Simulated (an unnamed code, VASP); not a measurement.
## Two plane-wave programs on ZnCu3

```xyz
4
Lattice="2.6149 0.0000 0.0000 -1.3074 2.2645 0.0000 0.0000 0.0000 8.4500" Properties=species:S:1:pos:R:3 pbc="T T T"
Zn    1.3074    0.7548    0.0000
Cu    1.3074    0.7548    4.2250
Cu    0.0000    1.5097    2.1537
Cu    0.0000    1.5097    6.2964
```

Alike in both runs: task single point; functional r2SCAN; k mesh 18 × 18 × 6; occupations gaussian, width 0.1 eV; no spin polarisation.

|  | VASP | unnamed code |
| --- | --- | --- |
| version | VASP 6.6.1 | unnamed code |
| potentials or method | VASP PAW PBE potentials, release 64 (Zn, Cu), cutoff 520 eV | scalar-relativistic, plane waves, PAW |
| valence electrons in the cell | 45 | 69 |

The unnamed code gave:

| Quantity | Value |
| --- | --- |
| gap on the k mesh at the Fermi level (eV) | none |
| pressure (GPa) | -5.9 |
| traceless stress, the component that is largest in VASP (GPa) | -0.01 |
| rms of the force components (eV/Å) | 0.012 |

Q: What did VASP give for the same quantities?

A: gap on the k mesh at the Fermi level (eV): none; pressure (GPa): -5.3; traceless stress, the component that is largest in VASP (GPa): 0.06; rms of the force components (eV/Å): 0.020.

VASP's potentials were made for PBE, not for r2SCAN. Atom by atom the forces differ by 0.007 eV/Å (rms over components). A gap of «none» marks a metal or a gap that the smearing closes. VASP's potentials hold 45 valence electrons a cell and the unnamed code's 69, so a difference there can come from the potentials and not from the codes.

Run times:

- unnamed code: 218 s of wall time on 1 thread of an Arm Neoverse V2, started by `dft run input.yaml --threads 1 --pin off --max-ram 2560MiB --backend cpu --events-out ev --progress --plain --runs-dir out`.

Each time is that of a single run on a host shared with other jobs, which can slow it. A time includes anything else that the run computed. The unnamed code was a development build.
